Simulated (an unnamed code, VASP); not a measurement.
## Two plane-wave programs on Al2O3

The input INCAR:

```
PREC = Accurate
ENCUT = 520
EDIFF = 1E-6
ISMEAR = 0
SIGMA = 0.05
LREAL = F
LASPH = T
NELM = 80
ALGO = Normal
ISIF = 2
LWAVE = F
LCHARG = F
GGA = PE
NBANDS = 35
```

Contents of KPOINTS:

```
Automatic mesh
0
Gamma
  6 4 8
```

The input POSCAR:

```
Al2O3
1.0
    4.7121766311      0.0000000000      0.0000000000
    0.0000000000      9.7035371733      0.0000000000
    0.0000000000      0.0000000000      3.0257116887
Al O
4 6
Direct
    0.4230267746      0.3301951558      0.5000000000
    0.5769732254      0.6698048442      0.5000000000
    0.9230267746      0.1698048442      0.0000000000
    0.0769732254      0.8301951558      0.0000000000
    0.7427622472      0.2246196081      0.5000000000
    0.0000000000      0.0000000000      0.0000000000
    0.7572377528      0.7246196081      0.0000000000
    0.2427622472      0.2753803919      0.0000000000
    0.2572377528      0.7753803919      0.5000000000
    0.5000000000      0.5000000000      0.5000000000
```

Input for the unnamed code:

```yaml
crystal:
  lattice:
    - [4.7121766311, 0.0, 0.0]
    - [0.0, 9.7035371733, 0.0]
    - [0.0, 0.0, 3.0257116887]
  atoms:
    - { symbol: Al, position: [0.4230267746, 0.3301951558, 0.5] }
    - { symbol: Al, position: [0.5769732254, 0.6698048442, 0.5] }
    - { symbol: Al, position: [0.9230267746, 0.1698048442, 0.0] }
    - { symbol: Al, position: [0.0769732254, 0.8301951558, 0.0] }
    - { symbol: O, position: [0.7427622472, 0.2246196081, 0.5] }
    - { symbol: O, position: [0.0, 0.0, 0.0] }
    - { symbol: O, position: [0.7572377528, 0.7246196081, 0.0] }
    - { symbol: O, position: [0.2427622472, 0.2753803919, 0.0] }
    - { symbol: O, position: [0.2572377528, 0.7753803919, 0.5] }
    - { symbol: O, position: [0.5, 0.5, 0.5] }
basis:
  ecutwfc: 420
kpoints:
  mp_grid: { grid: [6, 4, 8] }
hamiltonian:
  xc: pbe
scf:
  occupations: { method: gaussian, width: 0.05 }
output:
  forces: true
  stress: true
  eigenvalues: true
  write_density: true
  write_potential: true
  elf: true
  volumetric_format: npy
```

Change from the starting cell: mode 4 (53.0 1/cm) frozen in, largest displacement -0.060 Å.

Alike in both runs: task single point; functional PBE; k mesh 6 × 4 × 8; occupations gaussian, width 0.05 eV; no spin polarisation.

|  | VASP | unnamed code |
| --- | --- | --- |
| version | VASP 6.6.1 | unnamed code |
| potentials or method | VASP PAW PBE potentials, release 64 (Al, O) | scalar-relativistic, plane waves, PAW |
| plane-wave cutoff (eV) | 520 | 420 |
| valence electrons in the cell | 48 | 48 |

```tsv
	VASP	unnamed code	unnamed code less VASP
gap on the k mesh at the Fermi level (eV)	3.37	3.38	+0.011
least direct gap on the mesh (eV)	3.37	3.38	+0.011
pressure (GPa)	-0.6	-0.6	+0.07
traceless stress, the component that is largest in VASP (GPa)	-0.10	-0.04	+0.070
rms of the force components (eV/Å)	0.008	0.008	+0.0003
```

Atom by atom the forces differ by 0.009 eV/Å (rms over components). With one functional, cell and mesh, what is left measures potentials, basis and numerics.

Run times:

- unnamed code: 29 s of wall time on 2 threads of an Intel Xeon at 2.5 GHz (Skylake/Cascade Lake), started by `dft run input.yaml --threads 2 --pin off --max-ram 5120MiB --backend cpu --events-out ev --progress --plain --runs-dir out`.

Each time is that of a single run on a shared host, so it is rough. A run may also have computed things that aren't shown. The unnamed code was a development build. These times show the scale of the cost.
